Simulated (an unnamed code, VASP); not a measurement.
Li in VASP and in the unnamed code

```
Li
1.0
     4.55572   -2.61584    0.00000
     4.55572    2.61584    0.00000
    -3.98425    0.00000    9.13805
Li
8
Direct
  0.47339 0.00697 0.95957
  0.77892 0.69191 0.27158
  0.99303 0.52661 0.04043
  0.30809 0.22108 0.72842
  0.99326 0.00674 0.50000
  0.00910 0.50216 0.51293
  0.49784 0.99090 0.48707
  0.48044 0.51956 0.00000
```

Alike in both runs: task relaxation of cell and atoms; functional PBE; k mesh 4 × 4 × 2; occupations gaussian, width 0.1 eV; no spin polarisation.

```csv
,VASP,unnamed code
version,VASP 6.6.1,unnamed code
potentials or method,"VASP PAW PBE potentials, release 64 (Li_sv)","scalar-relativistic, plane waves, PAW"
plane-wave cutoff (eV),600,420
valence electrons in the cell,24,24
```

The unnamed code gave:

* gap on the k mesh at the Fermi level, each at its own relaxed structure (eV): none
* relaxed volume (Å³/atom): 20.06
* relaxed length of the cell vector where the two differ most in proportion (Å): 8.121

Q: Estimate VASP's values.

A: gap on the k mesh at the Fermi level, each at its own relaxed structure (eV): none; relaxed volume (Å³/atom): 20.08; relaxed length of the cell vector where the two differ most in proportion (Å): 8.141.

A gap of «none» marks a metal or a gap that the smearing closes.

Noted on VASP's run: the cutoff is under 1.25 times that of the potentials, so the pressure is a little rough; the volume moved by over 15 %.

Run times:

|  | VASP | unnamed code |
| --- | --- | --- |
| wall time | not given | 66 s |
| run on | 1 core | 1 thread |
| processor | Intel Xeon 6975P-C (Granite Rapids) | Arm Neoverse V2 |
| launch command | `mpirun -np 1 vasp_std > vasp.out` | `dft run input.yaml --threads 1 --pin off --max-ram 2560MiB --backend cpu --events-out ev --progress --plain --runs-dir out` |

Each time is that of a single run on a shared host, so it is rough. The unnamed code's time covers its whole relaxation, of 17 steps. The unnamed code was a development build.
